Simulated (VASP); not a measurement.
Write the native input for VASP 6.6.1 that does the following.

```
Task                   : single point
Functional             : PBE
Potentials or basis    : VASP PAW PBE potentials, release 64 (Fe)
Cutoff                 : 520 eV
k mesh                 : 17 × 17 × 10
Occupations            : fermi-dirac, width 0.08 eV
Spin                   : no spin polarisation
Dipole correction      : no
Further INCAR settings : ALGO = Normal; EDIFF = 1e-06; NBANDS = 15
```

The structure of Fe lies in POSCAR:

```
Fe
1.0
    2.5071823129      0.0000000000      0.0000000000
   -1.2535911564      2.1712835749      0.0000000000
    0.0000000000      0.0000000000      3.8419344700
Fe
2
Direct
    0.3333333333      0.6666666667      0.2500000000
    0.6666666667      0.3333333333      0.7500000000
```

This cell differs from its parent crystal: equal xx and yy strain of +3 %.

The input as run:

INCAR

```
ALGO = Normal ; EDIFF = 1E-6
ENCUT = 520 ; GGA = PE
ISIF = 2 ; ISMEAR = -1
LASPH = T ; LCHARG = F
LREAL = F ; LWAVE = F
NBANDS = 15 ; NELM = 80
PREC = Accurate ; SIGMA = 0.08
```

KPOINTS

```
k-points
0
Gamma
  17 17 10
```

Potentials or basis: VASP PAW PBE potentials, release 64 (Fe).

Command:

```bash
$ cat potpaw_PBE.64/Fe/POTCAR > POTCAR
$ mpirun -np 1 vasp_std > vasp.out
```

It gave:

```json
{
 "Pressure": "-6.7 GPa",
 "Band gap on the k mesh": "zero (band 8 reaches 7.36 eV, above the bottom of band 9 at 5.61 eV)"
}
```

Caveat: the cell differs from its parent crystal (equal xx and yy strain of +3 %); the run has no spin polarisation.

Run time: 44 s on 1 thread of Intel(R) Xeon(R) Platinum 8488C (Sapphire Rapids) (shared host), peak memory 0.17 GiB.
